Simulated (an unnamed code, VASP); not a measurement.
**In3Se in VASP and in the unnamed code**

```
CELL_PARAMETERS angstrom
4.37329 0.00000 0.00000
0.00000 4.37329 0.00000
0.00000 0.00000 4.64444
ATOMIC_POSITIONS crystal
In 0.00000 0.50000 0.50000
In 0.50000 0.00000 0.50000
In 0.50000 0.50000 0.00000
Se 0.00000 0.00000 0.00000
```

Alike in both runs: task single point; functional PBEsol; dispersion D3(BJ); k mesh 10 × 10 × 10; occupations gaussian, width 0.15 eV; no spin polarisation.

|  | VASP | unnamed code |
| --- | --- | --- |
| version | VASP 6.6.1 | unnamed code |
| potentials or method | VASP PAW PBE potentials, release 64 (In_d, Se) | scalar-relativistic, plane waves, PAW |
| plane-wave cutoff (eV) | 520 | 420 |
| valence electrons in the cell | 45 | 55 |

```csv
,VASP,unnamed code,unnamed code less VASP
gap on the k mesh at the Fermi level (eV),none,none,-
pressure (GPa),5.2,5.2,-0.03
"traceless stress, the component that is largest in VASP (GPa)",-0.50,-0.50,+0.003
```

VASP's potentials were made for PBE, not for PBEsol, and the unnamed code warns of the same on its side. A gap of «none» marks a metal or a gap that the smearing closes. VASP's potentials hold 45 valence electrons a cell and the unnamed code's 55, so a difference there can come from the potentials and not from the codes.

Time and hardware:

|  | VASP | unnamed code |
| --- | --- | --- |
| wall time | not given | 5.1 s |
| run on | 1 core | 2 threads |
| processor | Intel Xeon Platinum 8488C (Sapphire Rapids) | Intel Xeon 6975P-C (Granite Rapids) |
| launch command | `mpirun -np 1 vasp_std > vasp.out` | `dft run input.yaml --threads 2 --pin off --max-ram 4096MiB --backend cpu --events-out ev --progress --plain --runs-dir out` |

Each run was timed once on a shared host, so it is rough. A run may also have computed things that aren't shown. The unnamed code was a development build. These times show the scale of the cost.
